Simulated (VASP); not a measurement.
Wanted: the native input for a VASP 6.6.1 run.

* Task: single point
* Functional: PBE
* Potentials or basis: VASP PAW PBE potentials, release 64 (Ta_pv)
* Cutoff: 400 eV
* k mesh: 12 × 12 × 12
* Occupations: fermi-dirac, width 0.08 eV
* Spin: no spin polarisation
* Dipole correction: no
* k mesh for the DOS: 18 × 18 × 18
* Occupations for the DOS: tetrahedron
* Further INCAR settings: ALGO = Normal; EDIFF = 1e-06; NBANDS = 18

Ta:

```
Ta
1.0
     0.00000    3.05166    3.05166
     3.05166    0.00000    3.05166
     3.05166    3.05166    0.00000
Ta
2
Cartesian
  -0.7629 -0.7629 -0.7629
  0.7629 0.7629 0.7629
```

This isn't the form of Ta at room conditions, which is bcc.

The input as run:

POSCAR

```
Ta
1.0
    0.0000000000      3.0516571939      3.0516571939
    3.0516571939      0.0000000000      3.0516571939
    3.0516571939      3.0516571939      0.0000000000
Ta
2
Direct
   -0.1250000000     -0.1250000000     -0.1250000000
    0.1250000000      0.1250000000      0.1250000000
```

INCAR.step1

```
SYSTEM = Ta
PREC = Accurate
ENCUT = 400
EDIFF = 1E-6
ISMEAR = -1
SIGMA = 0.08
LREAL = .FALSE.
LASPH = .TRUE.
NELM = 120
ALGO = Normal
ISIF = 2
LWAVE = .FALSE.
LCHARG = .TRUE.
LMAXMIX = 4
GGA = PE
NBANDS = 18
GGA_COMPAT = .FALSE.
NEDOS = 2001
LORBIT = 11
```

KPOINTS.step1

```
Automatic mesh
0
G
  12 12 12
  0 0 0
```

INCAR.step2

```
SYSTEM = Ta
PREC = Accurate
ENCUT = 400
EDIFF = 1E-6
ISMEAR = -5
SIGMA = 0.08
LREAL = .FALSE.
LASPH = .TRUE.
NELM = 120
ALGO = Normal
ISIF = 2
LWAVE = .FALSE.
LCHARG = .FALSE.
LMAXMIX = 4
GGA = PE
LORBIT = 11
NBANDS = 18
NEDOS = 1001
ICHARG = 11
GGA_COMPAT = .FALSE.
```

KPOINTS.step2

```
Automatic mesh
0
G
  18 18 18
  0 0 0
```

Potentials or basis: VASP PAW PBE potentials, release 64 (Ta_pv).

Run with:

```sh
$ cat potpaw_PBE.64/Ta_pv/POTCAR > POTCAR
$ cp INCAR.step1 INCAR
$ cp KPOINTS.step1 KPOINTS
$ mpirun -np 1 vasp_std > vasp.out
$ cp INCAR.step2 INCAR
$ cp KPOINTS.step2 KPOINTS
$ mpirun -np 1 vasp_std > vasp.out
```

Results of the run:

The valence electrons inside the program's atomic spheres are Ta 8.99.

It took 85 s on 1 thread of Intel Xeon 8481C, with other jobs on the host, peak memory 0.23 GiB.
